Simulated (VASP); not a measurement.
Set up this calculation in VASP 6.6.1, as the native input.

```
Task                   : electric field gradients
Functional             : LDA
Potentials or basis    : VASP PAW LDA potentials, release 64 (Sr_sv, Rh_pv)
Cutoff                 : 520 eV
k mesh                 : 10 × 10 × 10
Occupations            : fermi-dirac, width 0.05 eV
Spin                   : no spin polarisation
Dipole correction      : no
Further INCAR settings : ALGO = Normal; EDIFF = 1e-08; NBANDS = 24
```

The structure of Sr2Rh lies in POSCAR:

```
Sr2Rh
1.0
    0.0000000000      3.5770589148      3.5770589148
    3.5770589148      0.0000000000      3.5770589148
    3.5770589148      3.5770589148      0.0000000000
Sr Rh
2 1
Direct
    0.7500000000      0.7500000000      0.7500000000
    0.2500000000      0.2500000000      0.2500000000
    0.0000000000      0.0000000000      0.0000000000
```

The input as run:

INCAR

```
PREC = Accurate
ENCUT = 520
EDIFF = 1E-8
ISMEAR = -1
SIGMA = 0.05
LREAL = F
LASPH = T
NELM = 60
ALGO = Normal
ISIF = 2
LWAVE = F
LCHARG = F
GGA = CA
LEFG = T
NBANDS = 24
```

KPOINTS

```
Automatic mesh
0
Gamma
  10 10 10
```

Potentials or basis: VASP PAW LDA potentials, release 64 (Sr_sv, Rh_pv).

Command:

```sh
$ cat potpaw_LDA.64/Sr_sv/POTCAR potpaw_LDA.64/Rh_pv/POTCAR > POTCAR
$ mpirun -np 1 vasp_std > vasp.out
```

It gave:

The pressure is -1.0 GPa, the band gap on the k mesh is zero (an odd number of electrons rules out a gap without spin polarisation) and the largest electric field gradient by atom is under 0.05 V/Å² on every atom.

It took 120 s on 1 thread of Intel Xeon 8481C (shared host), peak memory 0.27 GiB.
